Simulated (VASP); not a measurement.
# CdSe (F-43m) in VASP: a series of runs

The runs below take CdSe through electric field gradients, with PBEsol, LDA, r2SCAN.

All numbers are computed with VASP 6.6.1; they aren't measurements. Logs are shortened: lines on timing, memory, paths and dates and some standing lists are left out, and cuts for length are marked.

## 1. The cell of the first run

Symmetry: F-43m, No. 216, cubic system. The conventional cell has a = 6.141 Å, b = 6.141 Å, c = 6.141 Å, α = 90.00°, β = 90.00°, γ = 90.00°. Within 3.5 Å of Cd (site symmetry -43m) lie 4 Se at 2.66 Å. Within 3.5 Å of Se (site symmetry -43m) lie 4 Cd at 2.66 Å.

## 2. Electric field gradients, PBEsol

INCAR reads:

```
  ALGO = Normal
  EDIFF = 1E-8
  ENCUT = 400
  GGA = PS
  GGA_COMPAT = F
  ISIF = 2
  ISMEAR = 0
  LASPH = T
  LCHARG = F
  LEFG = T
  LREAL = F
  LWAVE = F
  NBANDS = 86
  NELM = 120
  PREC = Accurate
  SIGMA = 0.01
```

KPOINTS reads:

```
k-points
0
Gamma
  3 3 3
```

POSCAR reads:

```
CdSe
1.0
    0.0000000000      6.1405423972      6.1405423972
    6.1405423972      0.0000000000      6.1405423972
    6.1405423972      6.1405423972      0.0000000000
Cd Se
8 8
Direct
    0.0000000000      0.0000000000      0.0000000000
    0.0000000000      0.0000000000      0.5000000000
    0.0000000000      0.5000000000      0.0000000000
    0.0000000000      0.5000000000      0.5000000000
    0.5000000000      0.0000000000      0.0000000000
    0.5000000000      0.0000000000      0.5000000000
    0.5000000000      0.5000000000      0.0000000000
    0.5000000000      0.5000000000      0.5000000000
    0.3750000000      0.3750000000      0.3750000000
    0.3750000000      0.3750000000      0.8750000000
    0.3750000000      0.8750000000      0.3750000000
    0.3750000000      0.8750000000      0.8750000000
    0.8750000000      0.3750000000      0.3750000000
    0.8750000000      0.3750000000      0.8750000000
    0.8750000000      0.8750000000      0.3750000000
    0.8750000000      0.8750000000      0.8750000000
```

Potentials or basis: VASP PAW PBE potentials, release 64 (Cd, Se).

Launch:

```console
$ cat potpaw_PBE.64/Cd/POTCAR potpaw_PBE.64/Se/POTCAR > POTCAR
$ mpirun -np 1 vasp_std > vasp.out
```

OUTCAR:

```text
EDIFF = 1E-8
   ENCUT = 400
   GGA = PS
   ISIF = 2
   ISMEAR = 0
   LASPH = T
   LREAL = F
   NELM = 120
   PREC = Accurate

 ion  position               nearest neighbor table
   1  0.000  0.000  0.000-  12 2.66  14 2.66  15 2.66  16 2.66
   2  0.000  0.000  0.500-  11 2.66  13 2.66  15 2.66  16 2.66
   3  0.000  0.500  0.000-  10 2.66  13 2.66  14 2.66  16 2.66
   4  0.000  0.500  0.500-   9 2.66  13 2.66  14 2.66  15 2.66
   5  0.500  0.000  0.000-  10 2.66  11 2.66  12 2.66  16 2.66
   6  0.500  0.000  0.500-   9 2.66  11 2.66  12 2.66  15 2.66
[... 8 lines left out ...]
  15  0.875  0.875  0.375-   1 2.66   2 2.66   4 2.66   6 2.66
  16  0.875  0.875  0.875-   1 2.66   2 2.66   3 2.66   5 2.66
[... 6 lines left out ...]
 A1 = (   0.0000000000,   6.1405423972,   6.1405423972)
 A2 = (   6.1405423972,   0.0000000000,   6.1405423972)
 A3 = (   6.1405423972,   6.1405423972,   0.0000000000)

Analysis of symmetry for initial positions (statically):
=====================================================================
 Subroutine PRICEL returns following result:

  LATTYP: Found a face centered cubic cell.
 ALAT       =     6.1405423972

  Lattice vectors:

 A1 = (   0.0000000000,   3.0702711986,   3.0702711986)
 A2 = (   3.0702711986,   0.0000000000,   3.0702711986)
 A3 = (   3.0702711986,   3.0702711986,   0.0000000000)

   8 primitive cells build up your supercell.

 Routine SETGRP: Setting up the symmetry group for a
 face centered cubic supercell.

 Subroutine GETGRP returns: Found 24 space group operations
 (whereof 24 operations were pure point group operations)
 out of a pool of 48 trial point group operations.

The static configuration has the point symmetry T_d .

Analysis of symmetry for dynamics (positions and initial velocities):
=====================================================================
 Subroutine PRICEL returns following result:

  LATTYP: Found a face centered cubic cell.
 ALAT       =     6.1405423972

  Lattice vectors:

 A1 = (   0.0000000000,   3.0702711986,   3.0702711986)
 A2 = (   3.0702711986,   0.0000000000,   3.0702711986)
 A3 = (   3.0702711986,   3.0702711986,   0.0000000000)

   8 primitive cells build up your supercell.

 Routine SETGRP: Setting up the symmetry group for a
 face centered cubic supercell.

 Subroutine GETGRP returns: Found 24 space group operations
 (whereof 24 operations were pure point group operations)
 out of a pool of 48 trial point group operations.

The dynamic configuration has the point symmetry T_d .

 Subroutine INISYM returns: Found 24 space group operations
 (whereof 24 operations are pure point group operations),
 and found     8 'primitive' translations

----------------------------------------------------------------------------------------

                                     Primitive cell

  volume of cell :      57.8842

  direct lattice vectors                    reciprocal lattice vectors
     0.000000000  3.070271199  3.070271199    -0.162852063  0.162852063  0.162852063
     3.070271199  0.000000000  3.070271199     0.162852063 -0.162852063  0.162852063
     3.070271199  3.070271199  0.000000000     0.162852063  0.162852063 -0.162852063

  length of vectors
     4.342019169  4.342019169  4.342019169     0.282068048  0.282068048  0.282068048

  position of ions in fractional coordinates (direct lattice)
     0.000000000  0.000000000  0.000000000
     0.750000000  0.750000000  0.750000000

  ion indices of the primitive-cell ions
   primitive index   ion index
                 1           1
                 2          16

----------------------------------------------------------------------------------------

 KPOINTS: k-points

Automatic generation of k-mesh.
[... 48 lines left out ...]
   NSW    =      0    number of steps for IOM
   IBRION =     -1    ionic relax: 0-MD 1-quasi-New 2-CG
   NFREE  =      0    steps in history (QN), initial steepest desc. (CG)
   ISIF   =      2    stress and relaxation
   ISYM   =      2    0-nonsym 1-usesym 2-fastsym
   POTIM  = 0.5000    time-step for ionic-motion
   TEBEG  =    0.0;   TEEND  =   0.0 temperature during run
   PSTRESS=    0.0 pullay stress
   NELECT =     144.0000    total number of electrons
   NUPDOWN=      -1.0000    fix difference up-down
   EMIN   =  10.00;   EMAX   =-10.00  energy-range for DOS
   EFERMI =   0.00;   METHOD = LEGACY
   ISMEAR =     0;   SIGMA  =   0.01  broadening in eV -4-tet -1-fermi 0-gaus
   EFERMI_NEDOS =   21; number of points for ismear=-14 and -15
   IALGO  =     38    algorithm
   IMIX   =      4    mixing-type and parameters
     AMIX     =   0.40;   BMIX     =  1.00
     AMIX_MAG =   1.60;   BMIX_MAG =  1.00
  volume/ion in A,a.u.               =      28.94       195.31
  Fermi-wavevector in a.u.,A,eV,Ry     =   1.109121  2.095935 16.737199  1.230149
  Thomas-Fermi vector in A             =   2.245657
   LORBIT       =      0    0 simple, 1 ext, 2 COOP (PROOUT), +10 PAW based schemes
   GGA     = PS    functional components
   LHFCALC =     F    Hartree Fock is set to
   AEXX    =    0.0000 exact exchange contribution
   IVDW    =     0    specifies the selected vdW correction
   LEPSILON=     F    determine dielectric tensor
   LRPA    =     F    only Hartree local field effects (RPA)
 non-spin polarized calculation
 Gauss-broadening in eV      SIGMA  =   0.01
  energy-cutoff  :      400.00
  volume of cell :      463.07
 maximum number of plane-waves:      8423
 NGX is ok and might be reduce to    60

 number of electron     144.0000006 magnetization

 Free energy of the ion-electron system (eV)
  ---------------------------------------------------
  ext. energy  EPLUGINS =         0.00000000
  ---------------------------------------------------
  free energy    TOTEN  =       -49.33537483 eV

  energy without entropy =      -49.33537483  energy(sigma->0) =      -49.33537483

 E-fermi :   0.6603     XC(G=0):  -8.9679

 val. band max:        0.5937883306   @ k =   0.0000   0.0000   0.0000
 cond. band min:       1.0164823700   @ k =   0.0000   0.0000   0.0000
 fundamental gap:      0.4226940394
 Fermi energy:         0.6603137105

 k-point     1 :       0.0000    0.0000    0.0000
  band No.  band energies     occupation
      1     -11.8726      2.00000
      2     -11.5171      2.00000
      3     -11.5171      2.00000
      4     -11.5171      2.00000
      5     -11.5171      2.00000
      6     -11.4051      2.00000
[... 337 lines left out ...]
     83       5.3939      0.00000
     84       5.3939      0.00000
 [bands above 84 left out]

------------------------ aborting loop because EDIFF is reached ----------------------------------------

  FORCE on cell =-STRESS in cart. coord.  units (eV):
  Direction    XX          YY          ZZ          XY          YZ          ZX
  --------------------------------------------------------------------------------------
  -------------------------------------------------------------------------------------
  Total       -4.2367748     -4.2367748     -4.2367748      0.0000000      0.0000000     -0.0000000
  in kB      -14.6587104    -14.6587104    -14.6587104      0.0000000      0.0000000     -0.0000000
  external PRESSURE =     -14.6587104 kB  Pullay stress =       0.0000000 kB

 VOLUME and BASIS-vectors are now :
 -----------------------------------------------------------------------------
  energy-cutoff  :      400.00
  volume of cell :      463.07
      direct lattice vectors                 reciprocal lattice vectors
     0.000000000  6.140542397  6.140542397    -0.081426032  0.081426032  0.081426032
     6.140542397  0.000000000  6.140542397     0.081426032 -0.081426032  0.081426032
     6.140542397  6.140542397  0.000000000     0.081426032  0.081426032 -0.081426032

 POSITION                                       TOTAL-FORCE (eV/Angst)
 -----------------------------------------------------------------------------------
      0.00000      0.00000      0.00000        -0.000000     -0.000000     -0.000000
      3.07027      3.07027      0.00000        -0.000000     -0.000000     -0.000000
      3.07027      0.00000      3.07027        -0.000000     -0.000000     -0.000000
      6.14054      3.07027      3.07027        -0.000000     -0.000000     -0.000000
      0.00000      3.07027      3.07027        -0.000000     -0.000000     -0.000000
      3.07027      6.14054      3.07027        -0.000000     -0.000000     -0.000000
[... 8 lines left out ...]
      7.67568      7.67568     10.74595         0.000000     -0.000000      0.000000
     10.74595     10.74595     10.74595         0.000000      0.000000      0.000000
 -----------------------------------------------------------------------------------
    total drift:                               -0.000001     -0.000001     -0.000002

  FREE ENERGIE OF THE ION-ELECTRON SYSTEM (eV)
  ---------------------------------------------------
  free  energy   TOTEN  =       -49.3353748334 eV

  energy  without entropy=      -49.3353748334  energy(sigma->0) =      -49.33537483

 Electric field gradients (V/A^2)
---------------------------------------------------------------------
 ion       V_xx      V_yy      V_zz      V_xy      V_xz      V_yz
---------------------------------------------------------------------
   1      -0.000     0.000    -0.000     0.002     0.002     0.002
   2      -0.000     0.000    -0.000     0.002     0.002     0.002
   3      -0.000     0.000    -0.000     0.002     0.002     0.002
   4      -0.000     0.000    -0.000     0.002     0.002     0.002
   5      -0.000     0.000    -0.000     0.002     0.002     0.002
   6      -0.000     0.000    -0.000     0.002     0.002     0.002
[... 8 lines left out ...]
  15       0.000     0.000     0.000    -0.000    -0.000    -0.000
  16       0.000     0.000     0.000    -0.000    -0.000    -0.000
---------------------------------------------------------------------

 Electric field gradients after diagonalization (V/A^2)
 (convention: |V_zz| > |V_xx| > |V_yy|)
----------------------------------------------------------------------
 ion       V_xx      V_yy      V_zz     asymmetry (V_yy - V_xx)/ V_zz
----------------------------------------------------------------------
   1      -0.002    -0.002     0.005       0.000
   2      -0.002    -0.002     0.005       0.000
   3      -0.002    -0.002     0.005       0.000
   4      -0.002    -0.002     0.005       0.000
   5      -0.002    -0.002     0.005       0.000
   6      -0.002    -0.002     0.005       0.000
[... 8 lines left out ...]
  15       0.000     0.000    -0.001       0.000
  16       0.000     0.000    -0.001       0.000
----------------------------------------------------------------------

           NMR quadrupolar parameters

 Cq : quadrupolar parameter    Cq=e*Q*V_zz/h
 eta: asymmetry parameters     (V_yy - V_xx)/ V_zz
 Q  : nuclear electric quadrupole moment in mb (millibarn)
----------------------------------------------------------------------
 ion       Cq(MHz)       eta       Q (mb)
----------------------------------------------------------------------
   1       0.000       0.000       1.000
   2       0.000       0.000       1.000
   3       0.000       0.000       1.000
   4       0.000       0.000       1.000
   5       0.000       0.000       1.000
   6       0.000       0.000       1.000
[... 8 lines left out ...]
  15      -0.000       0.000       1.000
  16      -0.000       0.000       1.000
----------------------------------------------------------------------
```

Run time: 3.5 min. Hardware: 1 thread of Intel Xeon 8259CL, shared host; peak memory 0.49 GiB.

Results:

| Item | Value |
| --- | --- |
| Free energy | -49.3354 eV |
| Pressure | -1.5 GPa |
| Band gap on the k mesh | 0.42 eV |
| Largest electric field gradient by atom | under 0.05 V/Å² on every atom |

Caveat: semilocal functionals underestimate gaps, and a narrow one can read as zero; the PAW data sets were made with another functional, which shifts forces and pressure a little.

## 3. Electric field gradients, LDA

INCAR reads:

```
PREC = Accurate
ENCUT = 400
EDIFF = 1E-8
ISMEAR = 0
SIGMA = 0.01
LREAL = False
LASPH = True
NELM = 120
ALGO = Normal
ISIF = 2
LWAVE = False
LCHARG = False
GGA = CA
LEFG = True
NBANDS = 86
GGA_COMPAT = False
```

KPOINTS reads:

```
regular mesh
0
Gamma
  3 3 3
```

POSCAR is that of step 2.

Potentials or basis: VASP PAW LDA potentials, release 64 (Cd, Se).

Launch:

```console
$ cat potpaw_LDA.64/Cd/POTCAR potpaw_LDA.64/Se/POTCAR > POTCAR
$ mpirun -np 1 vasp_std > vasp.out
```

OUTCAR:

```text
PREC = Accurate
   ENCUT = 400
   EDIFF = 1E-8
   ISMEAR = 0
   LREAL = False
   LASPH = True
   NELM = 120
   ISIF = 2
   GGA = CA

 ion  position               nearest neighbor table
   1  0.000  0.000  0.000-  12 2.66  14 2.66  15 2.66  16 2.66
   2  0.000  0.000  0.500-  11 2.66  13 2.66  15 2.66  16 2.66
   3  0.000  0.500  0.000-  10 2.66  13 2.66  14 2.66  16 2.66
   4  0.000  0.500  0.500-   9 2.66  13 2.66  14 2.66  15 2.66
   5  0.500  0.000  0.000-  10 2.66  11 2.66  12 2.66  16 2.66
   6  0.500  0.000  0.500-   9 2.66  11 2.66  12 2.66  15 2.66
[... 8 lines left out ...]
  15  0.875  0.875  0.375-   1 2.66   2 2.66   4 2.66   6 2.66
  16  0.875  0.875  0.875-   1 2.66   2 2.66   3 2.66   5 2.66
[... 6 lines left out ...]
 A1 = (   0.0000000000,   6.1405423972,   6.1405423972)
 A2 = (   6.1405423972,   0.0000000000,   6.1405423972)
 A3 = (   6.1405423972,   6.1405423972,   0.0000000000)

Analysis of symmetry for initial positions (statically):
=====================================================================
 Subroutine PRICEL returns following result:

  LATTYP: Found a face centered cubic cell.
 ALAT       =     6.1405423972

  Lattice vectors:

 A1 = (   0.0000000000,   3.0702711986,   3.0702711986)
 A2 = (   3.0702711986,   0.0000000000,   3.0702711986)
 A3 = (   3.0702711986,   3.0702711986,   0.0000000000)

   8 primitive cells build up your supercell.

 Routine SETGRP: Setting up the symmetry group for a
 face centered cubic supercell.

 Subroutine GETGRP returns: Found 24 space group operations
 (whereof 24 operations were pure point group operations)
 out of a pool of 48 trial point group operations.

The static configuration has the point symmetry T_d .

Analysis of symmetry for dynamics (positions and initial velocities):
=====================================================================
[... 519 lines left out ...]
     0.000000000  6.140542397  6.140542397    -0.081426032  0.081426032  0.081426032
     6.140542397  0.000000000  6.140542397     0.081426032 -0.081426032  0.081426032
     6.140542397  6.140542397  0.000000000     0.081426032  0.081426032 -0.081426032

 POSITION                                       TOTAL-FORCE (eV/Angst)
 -----------------------------------------------------------------------------------
      0.00000      0.00000      0.00000        -0.000000     -0.000000     -0.000000
      3.07027      3.07027      0.00000        -0.000000     -0.000000     -0.000000
      3.07027      0.00000      3.07027        -0.000000     -0.000000     -0.000000
      6.14054      3.07027      3.07027        -0.000000     -0.000000     -0.000000
      0.00000      3.07027      3.07027        -0.000000     -0.000000     -0.000000
      3.07027      6.14054      3.07027        -0.000000     -0.000000     -0.000000
[... 8 lines left out ...]
      7.67568      7.67568     10.74595         0.000000     -0.000000     -0.000000
     10.74595     10.74595     10.74595         0.000000      0.000000      0.000000
 -----------------------------------------------------------------------------------
    total drift:                                0.000001      0.000001      0.000001

  FREE ENERGIE OF THE ION-ELECTRON SYSTEM (eV)
  ---------------------------------------------------
  free  energy   TOTEN  =       -53.7957795217 eV

  energy  without entropy=      -53.7957795217  energy(sigma->0) =      -53.79577952

 Electric field gradients (V/A^2)
---------------------------------------------------------------------
 ion       V_xx      V_yy      V_zz      V_xy      V_xz      V_yz
---------------------------------------------------------------------
   1       0.000     0.000    -0.000     0.002     0.002     0.002
   2       0.000    -0.000    -0.000     0.002     0.002     0.002
   3       0.000     0.000    -0.000     0.002     0.002     0.002
   4       0.000     0.000    -0.000     0.002     0.002     0.002
   5       0.000     0.000    -0.000     0.002     0.002     0.002
   6       0.000     0.000    -0.000     0.002     0.002     0.002
[... 8 lines left out ...]
  15      -0.000    -0.000     0.000     0.000     0.000     0.000
  16      -0.000    -0.000     0.000     0.000     0.000     0.000
---------------------------------------------------------------------

 Electric field gradients after diagonalization (V/A^2)
 (convention: |V_zz| > |V_xx| > |V_yy|)
----------------------------------------------------------------------
 ion       V_xx      V_yy      V_zz     asymmetry (V_yy - V_xx)/ V_zz
----------------------------------------------------------------------
   1      -0.002    -0.002     0.005       0.000
   2      -0.002    -0.002     0.005       0.000
   3      -0.002    -0.002     0.005       0.000
   4      -0.002    -0.002     0.005       0.000
   5      -0.002    -0.002     0.005       0.000
   6      -0.002    -0.002     0.005       0.000
[... 8 lines left out ...]
  15      -0.000    -0.000     0.001       0.000
  16      -0.000    -0.000     0.001       0.000
----------------------------------------------------------------------

           NMR quadrupolar parameters

 Cq : quadrupolar parameter    Cq=e*Q*V_zz/h
 eta: asymmetry parameters     (V_yy - V_xx)/ V_zz
 Q  : nuclear electric quadrupole moment in mb (millibarn)
----------------------------------------------------------------------
 ion       Cq(MHz)       eta       Q (mb)
----------------------------------------------------------------------
   1       0.000       0.000       1.000
   2       0.000       0.000       1.000
   3       0.000       0.000       1.000
   4       0.000       0.000       1.000
   5       0.000       0.000       1.000
   6       0.000       0.000       1.000
[... 8 lines left out ...]
  15       0.000       0.000       1.000
  16       0.000       0.000       1.000
----------------------------------------------------------------------
```

OSZICAR:

```text
N       E                     dE             d eps       ncg     rms          rms(c)
DAV:   1     0.902007393909E+03    0.90201E+03   -0.58907E+04   688   0.123E+03
DAV:   2     0.706126679638E+01   -0.89495E+03   -0.86518E+03   760   0.339E+02
DAV:   3    -0.557995313047E+02   -0.62861E+02   -0.62301E+02   792   0.866E+01
[... 15 lines left out ...]
DAV:  19    -0.537957810844E+02    0.34496E-05   -0.97262E-06   740   0.920E-03    0.230E-02
DAV:  20    -0.537957799741E+02    0.11102E-05   -0.12075E-06   788   0.294E-03    0.161E-02
DAV:  21    -0.537957796862E+02    0.28791E-06   -0.28492E-07   716   0.149E-03    0.992E-03
DAV:  22    -0.537957795201E+02    0.16610E-06   -0.10501E-06   778   0.281E-03    0.275E-03
DAV:  23    -0.537957795217E+02   -0.15352E-08   -0.78897E-08   680   0.134E-03
   1 F= -.53795780E+02 E0= -.53795780E+02  d E =-.684180E-34
```

Wall time 4.6 min (1 thread of Intel Xeon 8259CL, shared host); peak memory 0.4 GiB.

What came out:

| Property | Result |
| --- | --- |
| Free energy | -53.7958 eV |
| Pressure | -3.3 GPa |
| Band gap on the k mesh | 0.30 eV |
| Largest electric field gradient by atom | under 0.05 V/Å² on every atom |

Levels at points of the mesh, in eV from the valence-band top:
```tsv
k point	band 69	band 70	band 71	band 72	band 73	band 74	band 75	band 76
(0.00, 0.00, 0.00)	-0.72	0.00	0.00	0.00	0.30	2.15	2.15	2.15
```

Caveat: the cell stands under tension; semilocal functionals underestimate gaps, and a narrow one can read as zero.

(Continued in part 2 of 2.)
